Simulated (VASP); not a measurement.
**Mg12H (a cell with a defect): relaxation of the atoms with PBE+D3(BJ)**

Mg12H (a cell with a defect):

```
CELL_PARAMETERS angstrom
6.42000 0.00000 0.00000
-4.81500 8.33982 0.00000
0.00000 0.00000 5.21304
ATOMIC_POSITIONS crystal
Mg 0.00000 0.00000 0.00000
Mg 0.16667 0.22222 0.50000
Mg 0.00000 0.33333 0.00000
Mg 0.16667 0.55556 0.50000
Mg 0.00000 0.66667 0.00000
Mg 0.16667 0.88889 0.50000
Mg 0.50000 0.00000 0.00000
Mg 0.66667 0.22222 0.50000
Mg 0.50000 0.33333 0.00000
Mg 0.66667 0.55556 0.50000
Mg 0.50000 0.66667 0.00000
Mg 0.66667 0.88889 0.50000
H 0.33624 0.78313 0.24156
```

```json
{
 "Program": "VASP 6.6.1",
 "Task": "relaxation of the atoms",
 "Functional": "PBE",
 "Dispersion": "D3(BJ)",
 "Potentials or basis": "VASP PAW PBE potentials, release 64 (Mg, H)",
 "Cutoff": "520 eV",
 "k mesh": "2 × 2 × 2",
 "Occupations": "fermi-dirac, width 0.1 eV",
 "Spin": "no spin polarisation",
 "Dipole correction": "no",
 "Further INCAR settings": "ALGO = Normal; EDIFF = 1e-06; IBRION = 2; EDIFFG = -0.08; NSW = 45"
}
```

```json
{"Energy gained by relaxing": "1.4 meV/atom", "Ionic steps": "3", "Pressure after relaxing": "-2.1 GPa", "Largest force after relaxing": "0.068 eV/Å", "Band gap on the k mesh": "zero (an odd number of electrons rules out a gap without spin polarisation)", "Dispersion energy per atom": "-0.267 eV"}
```

Forces on the atoms (eV/Å):
```
Mg  -0.016  0.033  0.017
Mg   0.014  0.009  0.001
Mg   0.001 -0.003  0.068
Mg  -0.006  0.015 -0.031
Mg   0.023 -0.007  0.015
Mg   0.019 -0.017  0.003
Mg   0.006 -0.012  0.031
Mg  -0.001  0.007 -0.065
Mg  -0.015 -0.005 -0.003
Mg   0.015 -0.030 -0.020
Mg  -0.019  0.020 -0.005
Mg  -0.024  0.009 -0.017
H    0.004 -0.019  0.007
```

Stress tensor (GPa, compression positive):
```
-3.53  0.55 -0.06
 0.55 -2.46 -0.04
-0.06 -0.04 -0.25
```

Step by step:
```csv
step,energy change (eV),largest force (eV/Å),pressure (GPa)
1,0.0000,0.1711,-2.09
2,-0.0090,0.1248,-2.09
3,-0.0180,0.0683,-2.08
```

Final structure:
```
CELL_PARAMETERS angstrom
6.42000 0.00000 0.00000
-4.81500 8.33982 0.00000
0.00000 0.00000 5.21304
ATOMIC_POSITIONS crystal
Mg 0.00021 0.00138 0.99545
Mg 0.16771 0.22249 0.50451
Mg 0.00024 0.33318 0.99974
Mg 0.16677 0.55627 0.50279
Mg 0.00122 0.66636 0.99552
Mg 0.16774 0.88847 0.50515
Mg 0.50010 0.99942 0.99705
Mg 0.66645 0.22247 0.50047
Mg 0.49904 0.33317 0.99543
Mg 0.66639 0.55424 0.50437
Mg 0.49899 0.66712 0.99489
Mg 0.66535 0.88917 0.50446
H 0.33604 0.78272 0.24173
```

Levels at points of the mesh, in eV from the Fermi level:
| k point | band 10 | band 11 | band 12 | band 13 | band 14 | band 15 |
| --- | --- | --- | --- | --- | --- | --- |
| (0.00, 0.00, 0.00) | -0.60 | -0.03 | 0.19 | 0.44 | 0.64 | 0.71 |
| (0.50, 0.00, 0.00) | -0.35 | -0.08 | -0.05 | 0.06 | 0.09 | 0.45 |
| (0.00, 0.50, 0.00) | -1.00 | -0.70 | -0.56 | -0.19 | -0.02 | 1.18 |
| (0.50, 0.50, 0.00) | -0.18 | 0.11 | 0.80 | 0.99 | 1.03 | 1.09 |
| (0.00, 0.00, 0.50) | -1.71 | -1.11 | -0.98 | -0.52 | -0.35 | 0.90 |
| (0.50, 0.00, 0.50) | -0.65 | -0.62 | -0.61 | 0.40 | 0.95 | 1.02 |
| (0.00, 0.50, 0.50) | -1.00 | -0.98 | -0.94 | -0.59 | -0.37 | -0.34 |
| (0.50, 0.50, 0.50) | -1.86 | -1.85 | -1.84 | 1.13 | 2.35 | 2.41 |

Wall time 3.1 min on 1 thread of Intel Xeon 8481C, on a shared host, peak memory 0.39 GiB.

Caveat: the k points lie up to 0.60 Å⁻¹ apart, too coarse for converged energies and pressures of a metal; the relaxation stopped at a loose force limit of 0.08 eV/Å, so its end isn't a converged minimum.
